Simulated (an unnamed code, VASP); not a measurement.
Two plane-wave programs on In

The input INCAR:

```
PREC = Accurate ; ENCUT = 520
EDIFF = 1E-6 ; ISMEAR = 0
SIGMA = 0.15 ; LREAL = False
LASPH = True ; NELM = 100
ALGO = Fast ; ISIF = 2
LWAVE = False ; LCHARG = False
GGA = PE ; NBANDS = 12
```

The input KPOINTS:

```
regular mesh
0
Gamma
  20 20 20
```

POSCAR

```
In
1.0
   -1.7283476040      1.7283476040      2.4390015770
    1.7283476040     -1.7283476040      2.4390015770
    1.7283476040      1.7283476040     -2.4390015770
In
1
Direct
    0.0000000000      0.0000000000      0.0000000000
```

Input for the unnamed code:

```yaml
crystal:
  lattice:
    - [-1.728347604, 1.728347604, 2.439001577]
    - [1.728347604, -1.728347604, 2.439001577]
    - [1.728347604, 1.728347604, -2.439001577]
  atoms:
    - { symbol: In, position: [0.0, 0.0, 0.0] }
basis:
  ecutwfc: 420
kpoints:
  mp_grid: { grid: [20, 20, 20] }
hamiltonian:
  xc: pbe
scf:
  occupations: { method: gaussian, width: 0.15 }
output:
  forces: true
  stress: true
  eigenvalues: true
```

Alike in both runs: task single point; functional PBE; k mesh 20 × 20 × 20; occupations gaussian, width 0.15 eV; no spin polarisation.

|  | VASP | unnamed code |
| --- | --- | --- |
| version | VASP 6.6.1 | unnamed code |
| potentials or method | VASP PAW PBE potentials, release 64 (In_d) | scalar-relativistic, plane waves, PAW |
| plane-wave cutoff (eV) | 520 | 420 |
| valence electrons in the cell | 13 | 13 |

```csv
,VASP,unnamed code,unnamed code less VASP
gap on the k mesh at the Fermi level (eV),none,none,-
pressure (GPa),-1.9,-1.8,+0.07
```

A gap of «none» marks a metal or a gap that the smearing closes. With one functional, cell and mesh, what is left measures potentials, basis and numerics.

Time and hardware:

|  | unnamed code | VASP |
| --- | --- | --- |
| wall time | 10 s | not given |
| run on | 1 thread | 1 core |
| processor | Arm Neoverse V1 | Intel Xeon Platinum 8488C (Sapphire Rapids) |
| launch command | `dft run input.yaml --threads 1 --pin off --max-ram 2048MiB --backend cpu --events-out ev --progress --plain --runs-dir out` | `mpirun -np 1 vasp_std > vasp.out` |

Each time is that of a single run on a shared host, so it is rough. A time includes anything else that the run computed. The unnamed code was a development build. These times show the scale of the cost.
